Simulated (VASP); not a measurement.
Here is a VASP 6.6.1 calculation.

The input INCAR:

```
SYSTEM = MnHg
PREC     = Accurate       ! precision mode
ENCUT    = 520            ! plane-wave cutoff, eV
EDIFF    = 1E-8           ! SCF threshold, eV
ISMEAR   = -1             ! smearing method
SIGMA    = 0.05           ! smearing width, eV
LREAL    = .False.        ! projectors in reciprocal space
LASPH    = .True.         ! aspherical terms in the spheres
NELM     = 150            ! most SCF steps
ALGO     = Normal         ! electronic algorithm
ISIF     = 2              ! what is computed and relaxed
LWAVE    = .False.        ! write WAVECAR
LCHARG   = .False.        ! write CHGCAR
ISPIN    = 2              ! spin polarisation
MAGMOM   = 4 0            ! initial moments
LORBIT   = 11             ! projections on sites
LMAXMIX  = 4              ! l up to which the mixer works
GGA      = PE             ! functional
LEFG     = .True.       
NBANDS   = 24             ! bands
```

Contents of KPOINTS:

```
regular mesh
0
Gamma
  11 11 11
  0 0 0
```

The input POSCAR:

```
MnHg
1.0
    3.2880000000      0.0000000000      0.0000000000
    0.0000000000      3.2880000000      0.0000000000
    0.0000000000      0.0000000000      3.3130000000
Mn Hg
1 1
Direct
    0.5000000000      0.5000000000      0.5000000000
    0.0000000000      0.0000000000      0.0000000000
```

Potentials or basis: VASP PAW PBE potentials, release 64 (Mn_pv, Hg).

The run is started by

```console
$ cat potpaw_PBE.64/Mn_pv/POTCAR potpaw_PBE.64/Hg/POTCAR > POTCAR
$ mpirun -np 1 vasp_std > vasp.out
```

What does it give for the site moments?

Mn +3.81; Hg -0.05 μB.

Estimate the pressure.

2.5 GPa.

Electric field gradients, principal values (V/Å²):
| atom | least | middle | greatest (by size) |
| --- | --- | --- | --- |
| 1 Mn | -0.353 | -0.353 | 0.706 |
| 2 Hg | 0.718 | 0.718 | -1.437 |

Caveat: without QUAD_EFG the Cq values of the log hold for a quadrupole moment of 1 mb, not for the nuclei.

Timing: the VASP run behind this (2 atoms in its input) took 1.9 min of wall time on one MPI rank of Intel Xeon Platinum 8488C (Sapphire Rapids). The host was shared with other jobs.
